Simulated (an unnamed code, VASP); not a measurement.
One calculation of C, two programs

```
CELL_PARAMETERS angstrom
2.46650 0.00000 0.00000
-1.23325 2.13605 0.00000
0.00000 0.00000 4.40577
ATOMIC_POSITIONS crystal
C 0.33333 0.66667 0.50000
C 0.66667 0.33333 0.50000
```

Change from the starting cell: the structure that the rattled cell fell into.

Alike in both runs: functional PBE; k mesh 24 × 24 × 14; occupations gaussian, width 0.1 eV; no spin polarisation.

The unnamed code relaxed the structure, and its values are those at the end. VASP's run is a single point on that final structure, the one shown.

|  | VASP | unnamed code |
| --- | --- | --- |
| version | VASP 6.6.1 | unnamed code |
| potentials or method | VASP PAW PBE potentials, release 64 (C) | scalar-relativistic, plane waves, PAW |
| plane-wave cutoff (eV) | 520 | 420 |
| valence electrons in the cell | 8 | 8 |

VASP gave:

```
gap on the k mesh at the Fermi level (eV) : none
pressure (GPa)                            : 0.4
```

**Question.** Which values does the unnamed code return?

**Answer.** gap on the k mesh at the Fermi level (eV): none; pressure (GPa): 0.0.

A gap of «none» marks a metal or a gap that the smearing closes.

Time and hardware:

|  | unnamed code | VASP |
| --- | --- | --- |
| wall time | 193 s | not given |
| run on | 1 thread | 1 core |
| processor | Intel Xeon at 2.5 GHz (Skylake/Cascade Lake) | Intel Xeon 6975P-C (Granite Rapids) |
| launch command | `dft run input.yaml --threads 1 --pin off --max-ram 2560MiB --backend cpu --events-out ev --progress --plain --runs-dir out` | `mpirun -np 1 vasp_std > vasp.out` |

Each time is that of a single run on a host shared with other jobs, which can slow it. The unnamed code's time covers its whole relaxation, of 15 steps. The unnamed code was a development build. These times show the scale of the cost.
